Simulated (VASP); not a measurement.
Wanted: the native input for a VASP 6.6.1 run.

```
Task                   : single point
Functional             : r2SCAN
Dispersion             : rVV10
Potentials or basis    : VASP PAW PBE potentials, release 64 (Se, In_d, Sb)
Cutoff                 : 440 eV
k mesh                 : 12 × 12 × 1
Occupations            : gaussian, width 0.04 eV
Spin                   : no spin polarisation
Dipole correction      : yes
Further INCAR settings : ALGO = Normal; EDIFF = 1e-06; NBANDS = 33
```

The system is InSbSe (an interface model).

```
Se In Sb
1.0
     4.03882    0.00000    0.00000
    -2.01941    3.49772    0.00000
     0.00000    0.00000   25.21000
Se In Sb
2 2 2
Direct
  0.66667 0.33333 0.29801
  0.66667 0.33333 0.50854
  0.33333 0.66667 0.34785
  0.33333 0.66667 0.45846
  0.33333 0.66667 0.63856
  0.66667 0.33333 0.70336
```

These files were run (other wordings do the same):

POSCAR

```
InSbSe
1.0
    4.0388239968      0.0000000000      0.0000000000
   -2.0194119984      3.4977241827      0.0000000000
    0.0000000000      0.0000000000     25.2100000000
Se In Sb
2 2 2
Direct
    0.6666666667      0.3333333333      0.2980088984
    0.6666666667      0.3333333333      0.5085419996
    0.3333333333      0.6666666667      0.3478494405
    0.3333333333      0.6666666667      0.4584613355
    0.3333333333      0.6666666667      0.6385612943
    0.6666666667      0.3333333333      0.7033568809
```

INCAR.step1

```
SYSTEM = InSbSe
ALGO     = Normal         ! electronic algorithm
DIPOL    = 0.5 0.5 0.492
EDIFF    = 1E-5           ! SCF threshold, eV
ENCUT    = 440            ! plane-wave cutoff, eV
GGA      = PE             ! functional
GGA_COMPAT= .FALSE.      
IDIPOL   = 3            
ISMEAR   = 0              ! smearing method
LASPH    = .TRUE.         ! aspherical terms in the spheres
LCHARG   = .FALSE.        ! write CHGCAR
LDIPOL   = .TRUE.       
LREAL    = .FALSE.        ! projectors in reciprocal space
LWAVE    = .TRUE.         ! write WAVECAR
NBANDS   = 33             ! bands
NELM     = 120            ! most SCF steps
NELMDL   = -8           
PREC     = Accurate       ! precision mode
SIGMA    = 0.04           ! smearing width, eV
```

INCAR.step2

```
SYSTEM = InSbSe
ALGO     = Normal         ! electronic algorithm
BPARAM   = 11.95        
CPARAM   = 0.0093       
DIPOL    = 0.5 0.5 0.492
EDIFF    = 1E-6           ! SCF threshold, eV
ENCUT    = 440            ! plane-wave cutoff, eV
GGA_COMPAT= .FALSE.      
IDIPOL   = 3            
ISIF     = 2              ! what is computed and relaxed
ISMEAR   = 0              ! smearing method
ISTART   = 1            
IVDW_NL  = 2            
LASPH    = .TRUE.         ! aspherical terms in the spheres
LCHARG   = .TRUE.         ! write CHGCAR
LDIPOL   = .TRUE.       
LELF     = .TRUE.         ! ELF
LMIXTAU  = .TRUE.       
LREAL    = .FALSE.        ! projectors in reciprocal space
LUSE_VDW = .TRUE.       
LVACPOTAV= .TRUE.       
LVHAR    = .TRUE.       
LWAVE    = .FALSE.        ! write WAVECAR
METAGGA  = R2SCAN         ! meta-GGA
NBANDS   = 33             ! bands
NELM     = 120            ! most SCF steps
PREC     = Accurate       ! precision mode
SIGMA    = 0.04           ! smearing width, eV
```

KPOINTS

```
k-points
0
G
  12 12 1
  0 0 0
```

Potentials or basis: VASP PAW PBE potentials, release 64 (Se, In_d, Sb).

Run with:

```sh
$ cat potpaw_PBE.64/Se/POTCAR potpaw_PBE.64/In_d/POTCAR potpaw_PBE.64/Sb/POTCAR > POTCAR
$ cp INCAR.step1 INCAR
$ mpirun -np 1 vasp_std > vasp.out
$ cp INCAR.step2 INCAR
$ mpirun -np 1 vasp_std > vasp.out
```

It gave:

```json
{
 "Largest force": "0.138 eV/Å",
 "Band gap on the k mesh": "0.90 eV"
}
```

Caveat: the PAW data sets were made with another functional, which shifts forces and pressure a little; spin-orbit coupling is left out, which moves the levels of the heavy elements.

Run time: 58 min on 1 thread of Oxide Virtual Turin-like Processor (shared host), peak memory 0.96 GiB.
